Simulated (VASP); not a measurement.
Set up this calculation in VASP 6.6.1, as the native input.

| Quantity | Value |
| --- | --- |
| Task | single point |
| Functional | PBE |
| Dispersion | D3(BJ) |
| Potentials or basis | VASP PAW PBE potentials, release 64 (Tl_d) |
| Cutoff | 520 eV |
| k mesh | 15 × 15 × 4 |
| Occupations | gaussian, width 0.1 eV |
| Spin | no spin polarisation |
| Dipole correction | no |
| Further INCAR settings | ALGO = Fast; EDIFF = 1e-07; NBANDS = 34 |

The structure of Tl lies in POSCAR:

```
Tl
1.0
    3.2800719755      0.0000000000      0.0000000000
   -1.6400359877      2.8406256571      0.0000000000
    0.0000000000      0.0000000000     10.7667570975
Tl
4
Direct
    0.0000000000      0.0000000000      0.0000000000
    0.3333333333      0.6666666667      0.2500000000
    0.0000000000      0.0000000000      0.5000000000
    0.6666666667      0.3333333333      0.7500000000
```

One way to write it, as run:

INCAR

```
ALGO = Fast
EDIFF = 1E-7
ENCUT = 520
GGA = PE
ISIF = 2
ISMEAR = 0
IVDW = 12
LASPH = True
LCHARG = False
LREAL = False
LWAVE = False
NBANDS = 34
NELM = 100
PREC = Accurate
SIGMA = 0.1
```

KPOINTS

```
k-points
0
Gamma
  15 15 4
```

Potentials or basis: VASP PAW PBE potentials, release 64 (Tl_d).

Run with:

```sh
$ cat potpaw_PBE.64/Tl_d/POTCAR > POTCAR
$ mpirun -np 1 vasp_std > vasp.out
```

It gave:

```
Pressure                   : 7.9 GPa
Band gap on the k mesh     : zero (bands 26 and 27 overlap by 4.98 eV)
Dispersion energy per atom : -0.393 eV
```

Caveat: the cell stands under pressure; spin-orbit coupling is left out, which moves the levels of the heavy elements.

It took 2.8 min on 1 thread of Intel(R) Xeon(R) Platinum 8488C (Sapphire Rapids) (shared host), peak memory 0.34 GiB.
